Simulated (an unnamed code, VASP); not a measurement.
## Ag in VASP and in the unnamed code

File INCAR:

```
  ALGO = Normal
  EDIFF = 1E-8
  ENCUT = 400
  GGA_COMPAT = F
  ISIF = 2
  ISMEAR = -1
  LASPH = T
  LCHARG = F
  LEFG = T
  LREAL = F
  LWAVE = F
  NBANDS = 12
  NELM = 120
  PREC = Accurate
  SIGMA = 0.05
```

The input KPOINTS:

```
k-points
0
Gamma
  15 15 15
```

The input POSCAR:

```
Ag
1.0
    0.0000000000      2.0635310000      2.0431000000
    2.0635310000      0.0000000000      2.0431000000
    2.0635310000      2.0635310000      0.0000000000
Ag
1
Direct
    0.0000000000      0.0000000000      0.0000000000
```

Input for the unnamed code:

```yaml
crystal:
  lattice:
    - [0.0, 2.063531, 2.0431]
    - [2.063531, 0.0, 2.0431]
    - [2.063531, 2.063531, 0.0]
  atoms:
    - { symbol: Ag, position: [0.0, 0.0, 0.0] }
kpoints:
  mp_grid: { grid: [15, 15, 15] }
scf:
  occupations: { method: fermi_dirac, width: 0.05 }
hamiltonian:
  xc: lda
  pseudopotentials: { kind: all_electron, datasets: crystal }
output:
  forces: true
  stress: true
  eigenvalues: true
  efg: { contact_densities: true }
```

Change from the starting cell: equal xx and yy strain of +1 %, crystal datasets.

Alike in both runs: task electric field gradients; functional LDA; k mesh 15 × 15 × 15; occupations fermi-dirac, width 0.05 eV; no spin polarisation.

|  | VASP | unnamed code |
| --- | --- | --- |
| version | VASP 6.6.1 | unnamed code |
| potentials or method | VASP PAW LDA potentials, release 64 (Ag), cutoff 400 eV | all-electron PAW with datasets made for the crystal, scalar-relativistic |

|  | VASP | unnamed code | unnamed code less VASP |
| --- | --- | --- | --- |
| pressure (GPa) | -9.4 | -9.2 | +0.21 |
| size of Vzz on the site where it differs most (V/Å²) | 0.9 | 1.2 | +0.33 |

LDA's correlation is that of Perdew and Zunger in VASP and of Perdew and Wang (1992) in the unnamed code. The unnamed code ran all-electron here, and VASP with PAW potentials.

Cost of the runs:

|  | VASP | unnamed code |
| --- | --- | --- |
| wall time | not given | 6.7 s |
| run on | 1 core | 1 thread |
| processor | Intel Xeon 8259CL | Intel Xeon 6975P-C (Granite Rapids) |
| launch command | `mpirun -np 1 vasp_std > vasp.out` | `dft run input.yaml --threads 1 --pin off --max-ram 3072MiB --backend cpu --events-out ev --progress --plain --runs-dir out` |

Each run was timed once on a host shared with other jobs, which can slow it. A run may also have computed things that aren't shown. The unnamed code was a development build. These times show the scale of the cost.
